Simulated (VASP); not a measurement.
A run of VASP 6.6.1:

Contents of INCAR:

```
SYSTEM = ZrO2
  ALGO = Normal
  EDIFF = 1E-6
  ENCUT = 600
  GGA = PE
  GGA_COMPAT = .False.
  ISIF = 2
  ISMEAR = 0
  LASPH = .True.
  LCHARG = .True.
  LELF = .True.
  LREAL = .False.
  LVHAR = .True.
  LWAVE = .False.
  NBANDS = 60
  NELM = 120
  PREC = Accurate
  SIGMA = 0.02
```

The input KPOINTS:

```
k-points
0
Gamma
  6 6 2
  0 0 0
```

File POSCAR:

```
ZrO2
1.0
    3.9707306209      0.0000000000      0.0000000000
    0.0000000000      3.9707306209      0.0000000000
    0.0000000000      0.0000000000     10.9744864412
Zr O
4 8
Direct
    0.0000000000      0.0000000000      0.0000000000
    0.0000000000      0.5000000000      0.2500000000
    0.5000000000      0.5000000000      0.5000000000
    0.5000000000      0.0000000000      0.7500000000
    0.5000000000      0.5000000000      0.3011921614
    0.0000000000      0.0000000000      0.1988078386
    0.0000000000      0.5000000000      0.4488078386
    0.0000000000      0.5000000000      0.0511921614
    0.0000000000      0.0000000000      0.8011921614
    0.5000000000      0.5000000000      0.6988078386
    0.5000000000      0.0000000000      0.9488078386
    0.5000000000      0.0000000000      0.5511921614
```

Potentials or basis: VASP PAW PBE potentials, release 64 (Zr_sv, O).

The run is started by

```bash
$ cat potpaw_PBE.64/Zr_sv/POTCAR potpaw_PBE.64/O/POTCAR > POTCAR
$ mpirun -np 1 vasp_std > vasp.out
```

Hardware: 1 thread of Oxide Virtual Turin-like Processor, on a shared host.

Task: Estimate the wall time of this run.

Result: Run time: 3.5 min on 1 thread of Oxide Virtual Turin-like Processor, with other jobs on the host, peak memory 0.35 GiB. Counts: scf iterations 15, k points 20.
